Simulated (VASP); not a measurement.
# In16P16F (a cell with a defect) in VASP: further runs, part 2 of 3

VASP 6.6.1.

## Step 3: Single point, PBE

Contents of INCAR:

```
PREC = Accurate ; ENCUT = 520
EDIFF = 1E-6 ; ISMEAR = -1
SIGMA = 0.01 ; LREAL = Auto
LASPH = True ; NELM = 120
ALGO = Normal ; ISIF = 2
LWAVE = False ; LCHARG = False
GGA = PE ; NBANDS = 170
NELECT = 296.0 ; GGA_COMPAT = False
```

Contents of KPOINTS:

```
regular mesh
0
Gamma
  1 1 1
```

Contents of POSCAR:

```
In16P16F
1.0
   -5.9082634700      5.9082634700     -5.9082634700
    5.9082634700      5.9082634700      5.9082634700
    5.9082634700     -5.9082634700     -5.9082634700
In P F
16 16 1
Direct
   -0.0000426482      0.0020125640      0.0001476394
   -0.0000641506      0.2614763896      0.7505095332
   -0.0000329969      0.4996941335      0.5122207253
   -0.0000681154      0.7494472884      0.2527275659
    0.2495987197      0.0019211832      0.7504547085
    0.2526085332      0.2501507735      0.5009175465
    0.2496217863      0.4998035550      0.2527750433
    0.2381808105      0.7379747695     -0.0112735422
    0.4977477869     -0.0025113800      0.4979174981
    0.4976583892      0.2471153755      0.2482276306
    0.5021561298      0.4997107877      0.0001326395
    0.5022276426      0.7493960443      0.7505149608
    0.7473299967     -0.0024685989      0.2482471955
    0.7503528104      0.2501860069      0.0031414670
    0.7617452942      0.4997559128      0.7504686971
    0.7503924753      0.7523289609      0.5008618428
   -0.0000027756      0.0040801910      0.7505022450
   -0.0000320683      0.2432520803      0.4940513781
   -0.0000154207      0.4998251309      0.2548596582
   -0.0000495526      0.7562256339      0.0069430427
    0.2499814302     -0.0002414274      0.5004914695
    0.2499416667      0.2497841508      0.2505269321
    0.2563924620      0.4997357277      0.0069647195
    0.2564231794      0.7561551199      0.7504768303
    0.4955848869     -0.0046048168      0.2461575369
    0.4999267555      0.2497032465      0.0004757569
    0.5043487955      0.4997741774      0.7505470022
    0.5000408779      0.7497476594      0.5005315770
    0.7499607367     -0.0002022775      0.0005046798
    0.7434914919      0.2432990774      0.7505113298
    0.7434933026      0.4996864214      0.4939776317
    0.7499142600      0.7497572446      0.2504737402
   -0.0000488035      0.4997348083      0.7505049770
```

Potentials or basis: VASP PAW PBE potentials, release 64 (In_d, P, F).

Started as:

```sh
$ cat potpaw_PBE.64/In_d/POTCAR potpaw_PBE.64/P/POTCAR potpaw_PBE.64/F/POTCAR > POTCAR
$ mpirun -np 1 vasp_gam > vasp.out
```

OUTCAR:

```text
PREC = Accurate
   ENCUT = 520
   EDIFF = 1E-6
   ISMEAR = -1
   LREAL = Auto
   LASPH = True
   NELM = 120
   ISIF = 2
   GGA = PE
   NELECT = 296.0

 ion  position               nearest neighbor table
   1  1.000  0.002  0.000-  20 2.54  29 2.55  22 2.55  17 2.56
   2  1.000  0.261  0.751-  33 2.44  30 2.57  23 2.57  18 2.57  17 2.63  15 3.98   8 3.98   3 3.98

   3  1.000  0.500  0.512-  33 2.44  18 2.57  24 2.57  31 2.57  19 2.63  15 3.98   8 3.98   2 3.98

   4  1.000  0.749  0.253-  20 2.54  32 2.55  21 2.55  19 2.56
   5  0.250  0.002  0.750-  24 2.54  21 2.55  26 2.55  17 2.56
   6  0.253  0.250  0.501-  18 2.54  21 2.55  22 2.55  27 2.56
   7  0.250  0.500  0.253-  23 2.54  28 2.55  22 2.55  19 2.56
   8  0.238  0.738  0.989-  33 2.44  20 2.57  23 2.57  24 2.57  25 2.63  15 3.98   2 3.98   3 3.98
[... 13 lines left out ...]
  20  1.000  0.756  0.007-   4 2.54   1 2.54  15 2.57   8 2.57
  21  0.250  1.000  0.500-   5 2.55   6 2.55   4 2.55   9 2.55
[... 10 lines left out ...]
  32  0.750  0.750  0.250-   4 2.55  16 2.55  13 2.55  11 2.55
  33  1.000  0.500  0.751-  15 2.44   8 2.44   2 2.44   3 2.44

  LATTYP: Found a body centered cubic cell.
 ALAT       =    11.8165269400

  Lattice vectors:

 A1 = (  -5.9082634700,   5.9082634700,  -5.9082634700)
 A2 = (   5.9082634700,   5.9082634700,   5.9082634700)
 A3 = (   5.9082634700,  -5.9082634700,  -5.9082634700)

Analysis of symmetry for initial positions (statically):
=====================================================================
 Subroutine PRICEL returns:
 Original cell was already a primitive cell.

 Routine SETGRP: Setting up the symmetry group for a
 body centered cubic supercell.

 Subroutine GETGRP returns: Found  1 space group operations
 (whereof  1 operations were pure point group operations)
 out of a pool of 48 trial point group operations.

The static configuration has the point symmetry C_1 .

Analysis of symmetry for dynamics (positions and initial velocities):
=====================================================================
 Subroutine PRICEL returns:
 Original cell was already a primitive cell.

 Routine SETGRP: Setting up the symmetry group for a
 body centered cubic supercell.

 Subroutine GETGRP returns: Found  1 space group operations
 (whereof  1 operations were pure point group operations)
 out of a pool of 48 trial point group operations.

The dynamic configuration has the point symmetry C_1 .

 Subroutine INISYM returns: Found  1 space group operations
 (whereof  1 operations are pure point group operations),
 and found     1 'primitive' translations

----------------------------------------------------------------------------------------

                                     Primitive cell

  volume of cell :     824.9727

  direct lattice vectors                    reciprocal lattice vectors
    -5.908263470  5.908263470 -5.908263470     0.000000000  0.084627235 -0.084627235
     5.908263470  5.908263470  5.908263470     0.084627235  0.084627235  0.000000000
     5.908263470 -5.908263470 -5.908263470     0.084627235  0.000000000 -0.084627235

  length of vectors
[... 92 lines left out ...]
     0.000000000  0.000000000  0.000000000

 Subroutine IBZKPT returns following result:
 ===========================================

 Found      1 irreducible k-points:

 Following reciprocal coordinates:
            Coordinates               Weight
  0.000000  0.000000  0.000000      1.000000
   k-points           NKPTS =      1   k-points in BZ     NKDIM =      1   number of bands    NBANDS=    170
   number of dos      NEDOS =    301   number of ions     NIONS =     33
   total plane-waves  NPLWV = 512000
   dimension x,y,z NGX =    80 NGY =   80 NGZ =   80
   dimension x,y,z NGXF=   160 NGYF=  160 NGZF=  160
   ions per type =              16  16   1
   NGX,Y,Z   is equivalent  to a cutoff of  13.00, 13.00, 13.00 a.u.
   NGXF,Y,Z  is equivalent  to a cutoff of  25.99, 25.99, 25.99 a.u.
 SYSTEM =  unknown system
   PREC   = accura    normal or accurate (medium, high low for compatibility)
   ISTART =      0    job   : 0-new  1-cont  2-samecut
   ICHARG =      2    charge: 1-file 2-atom 10-const
   ISPIN  =      1    spin polarized calculation?
   LNONCOLLINEAR =      F non collinear calculations
   LSORBIT =      F    spin-orbit coupling
   LASPH  =      T    aspherical Exc in radial PAW
   ENCUT  =  520.0 eV  38.22 Ry    6.18 a.u.  19.03 19.03 19.03*2*pi/ulx,y,z
   NELM   =    120;   NELMIN=  2; NELMDL= -5     # of ELM steps
   EDIFF  = 0.1E-05   stopping-criterion for ELM
   LREAL  =      T    real-space projection
   EDIFFG = 0.1E-04   stopping-criterion for IOM
   NSW    =      0    number of steps for IOM
   IBRION =     -1    ionic relax: 0-MD 1-quasi-New 2-CG
   NFREE  =      0    steps in history (QN), initial steepest desc. (CG)
   ISIF   =      2    stress and relaxation
   ISYM   =      2    0-nonsym 1-usesym 2-fastsym
   POTIM  = 0.5000    time-step for ionic-motion
   TEBEG  =    0.0;   TEEND  =   0.0 temperature during run
   PSTRESS=    0.0 pullay stress
   NELECT =     296.0000    total number of electrons
   NUPDOWN=      -1.0000    fix difference up-down
   EMIN   =  10.00;   EMAX   =-10.00  energy-range for DOS
   EFERMI =   0.00;   METHOD = LEGACY
   ISMEAR =    -1;   SIGMA  =   0.01  broadening in eV -4-tet -1-fermi 0-gaus
   EFERMI_NEDOS =   21; number of points for ismear=-14 and -15
   IALGO  =     38    algorithm
   IMIX   =      4    mixing-type and parameters
     AMIX     =   0.40;   BMIX     =  1.00
     AMIX_MAG =   1.60;   BMIX_MAG =  1.00
  volume/ion in A,a.u.               =      25.00       168.70
  Fermi-wavevector in a.u.,A,eV,Ry     =   1.163301  2.198321 18.412355  1.353270
  Thomas-Fermi vector in A             =   2.299853
   LORBIT       =      0    0 simple, 1 ext, 2 COOP (PROOUT), +10 PAW based schemes
   GGA     = PE    functional components
   LHFCALC =     F    Hartree Fock is set to
   AEXX    =    0.0000 exact exchange contribution
   IVDW    =     0    specifies the selected vdW correction
   LEPSILON=     F    determine dielectric tensor
   LRPA    =     F    only Hartree local field effects (RPA)
 non-spin polarized calculation
  energy-cutoff  :      520.00
  volume of cell :      824.97
 maximum number of plane-waves:     11077
 NGX is ok and might be reduce to    80
   NGX = 39   NGY = 39   NGZ = 39

 number of electron     295.9999952 magnetization

 Free energy of the ion-electron system (eV)
  ---------------------------------------------------
  ext. energy  EPLUGINS =         0.00000000
  ---------------------------------------------------
  free energy    TOTEN  =      -130.30264710 eV

  energy without entropy =     -130.30264710  energy(sigma->0) =     -130.30264710

 E-fermi :   5.3282     XC(G=0):  -9.2401

 val. band max:        5.0615827609   @ k =   0.0000   0.0000   0.0000
 cond. band min:       5.6550679690   @ k =   0.0000   0.0000   0.0000
 fundamental gap:      0.5934852081
 Fermi energy:         5.3282127788

 k-point     1 :       0.0000    0.0000    0.0000
  band No.  band energies     occupation
      1     -17.6936      2.00000
      2      -9.3726      2.00000
      3      -9.3726      2.00000
      4      -9.3434      2.00000
      5      -9.3215      2.00000
      6      -9.3215      2.00000
[... 152 lines left out ...]
    159       7.9553      0.00000
    160       7.9555      0.00000
 [bands above 160 left out]

------------------------ aborting loop because EDIFF is reached ----------------------------------------

  FORCE on cell =-STRESS in cart. coord.  units (eV):
  Direction    XX          YY          ZZ          XY          YZ          ZX
  --------------------------------------------------------------------------------------
  -------------------------------------------------------------------------------------
  Total       21.5236978     21.4767422     21.4792982      0.0008685     -0.0126607     -0.0090229
  in kB       41.8011198     41.7099274     41.7148914      0.0016867     -0.0245884     -0.0175234
  external PRESSURE =      41.7419795 kB  Pullay stress =       0.0000000 kB

 VOLUME and BASIS-vectors are now :
 -----------------------------------------------------------------------------
  energy-cutoff  :      520.00
  volume of cell :      824.97
      direct lattice vectors                 reciprocal lattice vectors
    -5.908263470  5.908263470 -5.908263470     0.000000000  0.084627235 -0.084627235
     5.908263470  5.908263470  5.908263470     0.084627235  0.084627235  0.000000000
     5.908263470 -5.908263470 -5.908263470     0.084627235  0.000000000 -0.084627235

 POSITION                                       TOTAL-FORCE (eV/Angst)
 -----------------------------------------------------------------------------------
     -5.89525      5.91903     -5.89699        -0.006596     -0.002863     -0.003184
      0.07120      3.01855     -8.79722        -0.005499      0.002146      0.000679
      0.07059      5.83406     -5.98208         0.014334      0.006266      0.004520
      0.01325      8.84261     -2.97311        -0.003395     -0.000184      0.000101
      2.97054     -2.94784     -5.89723        -0.003211     -0.004264     -0.010035
      2.94503      0.01088     -2.97407         0.000751     -0.002835     -0.002695
[... 25 lines left out ...]
      1.47894      7.38059     -1.48079        -0.000188     -0.000457     -0.000306
      1.47877      4.42636     -7.38959        -0.002193      0.004392      0.003677
 -----------------------------------------------------------------------------------
    total drift:                               -0.004830      0.018678      0.006462

  FREE ENERGIE OF THE ION-ELECTRON SYSTEM (eV)
  ---------------------------------------------------
  free  energy   TOTEN  =      -130.3026471047 eV

  energy  without entropy=     -130.3026471047  energy(sigma->0) =     -130.30264710
```

Wall time 5.1 min (1 thread of Intel Xeon Platinum 8375C at 2.90GHz (Ice Lake), shared host); peak memory 0.95 GiB.

Results:

```yaml
Free_energy: -130.3026 eV
Largest_force: 0.016 eV/Å
```

Forces in eV/Å, atoms in the order of the input:
```
In  -0.007 -0.003 -0.003
In  -0.005  0.002  0.001
In   0.014  0.006  0.005
In  -0.003  0.000  0.000
In  -0.003 -0.004 -0.010
In   0.001 -0.003 -0.003
In  -0.001 -0.001  0.002
In  -0.004  0.009  0.007
In   0.003  0.002 -0.002
In   0.005 -0.003 -0.003
In   0.003  0.000  0.001
In   0.005 -0.002 -0.002
In   0.002 -0.003 -0.004
In  -0.001  0.000 -0.001
In  -0.003  0.008  0.008
In  -0.004 -0.010 -0.004
P    0.000 -0.001  0.000
P   -0.004  0.000  0.000
P    0.001 -0.001 -0.001
P    0.003  0.000  0.000
P    0.000 -0.001  0.000
P    0.000  0.000  0.000
P    0.000  0.001 -0.004
P    0.000  0.004  0.003
P   -0.001  0.000  0.000
P    0.001  0.000  0.000
P   -0.001  0.000  0.000
P    0.001  0.000  0.001
P    0.000  0.000 -0.001
P    0.000 -0.005  0.000
P    0.000  0.002  0.005
P    0.000  0.000  0.000
F   -0.002  0.004  0.004
```

Caveat: the k points lie up to 0.75 Å⁻¹ apart; the cell carries a net charge on a neutralising background, which shifts energy and pressure; the cell is charged against a uniform background, so pressure and absolute levels hang on convention; spin-orbit coupling is left out, which moves the levels of the heavy elements.

(Part 2 of 3 ends here.)
